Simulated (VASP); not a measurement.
A run of VASP 6.6.1 is set up as follows.

File INCAR:

```
SYSTEM = LaVSe2O
PREC     = Accurate       ! precision mode
ENCUT    = 520            ! plane-wave cutoff, eV
EDIFF    = 1E-6           ! SCF threshold, eV
ISMEAR   = 0              ! smearing method
SIGMA    = 0.15           ! smearing width, eV
LREAL    = .FALSE.        ! projectors in reciprocal space
LASPH    = .TRUE.         ! aspherical terms in the spheres
NELM     = 100            ! most SCF steps
ALGO     = Normal         ! electronic algorithm
ISIF     = 2              ! what is computed and relaxed
LWAVE    = .FALSE.        ! write WAVECAR
LCHARG   = .FALSE.        ! write CHGCAR
GGA      = PE             ! functional
NBANDS   = 53             ! bands
```

The input KPOINTS:

```
Automatic mesh
0
G
  5 5 2
  0 0 0
```

The input POSCAR:

```
LaVSe2O
1.0
    0.0000000000      3.9342100000      0.0000000000
    5.9290570000     -1.9671050000      0.0000000000
    0.0285820000      0.0000000000     -8.5415690000
La Se V O
2 4 2 2
Direct
    0.2303200000      0.4606400000      0.8020700000
    0.7696800000      0.5393600000      0.1979300000
    0.9530700000      0.9061400000      0.8005600000
    0.0469300000      0.0938600000      0.1994400000
    0.6406800000      0.2813600000      0.5351700000
    0.3593200000      0.7186400000      0.4648300000
    0.5000000000      0.0000000000      0.0000000000
    0.0000000000      0.0000000000      0.5000000000
    0.6629000000      0.3258000000      0.9418000000
    0.3371000000      0.6742000000      0.0582000000
```

Potentials or basis: VASP PAW PBE potentials, release 64 (La, Se, V_sv, O).

The run is started by

```sh
$ cat potpaw_PBE.64/La/POTCAR potpaw_PBE.64/Se/POTCAR potpaw_PBE.64/V_sv/POTCAR potpaw_PBE.64/O/POTCAR > POTCAR
$ mpirun -np 1 vasp_std > vasp.out
```

(1) Estimate the band gap on the k mesh.

(2) Estimate the pressure.

(3) Predict the largest force.

Results:

(1) zero (band 42 reaches 7.11 eV, above the bottom of band 43 at 6.74 eV).

(2) -4.4 GPa.

(3) 0.413 eV/Å.

Caveat: the k points lie up to 0.37 Å⁻¹ apart; spin-orbit coupling is left out, which moves the levels of the heavy elements; the run has no spin polarisation; semilocal functionals often make such compounds metallic where correlation or magnetic order opens a gap, which also shifts bond lengths.

Time and hardware: the PBE single point behind this (10 atoms in its input) took 3.9 min (wall time) on one MPI rank of Intel Xeon 6975P-C (Granite Rapids). The host was shared with other jobs, which can slow a run.
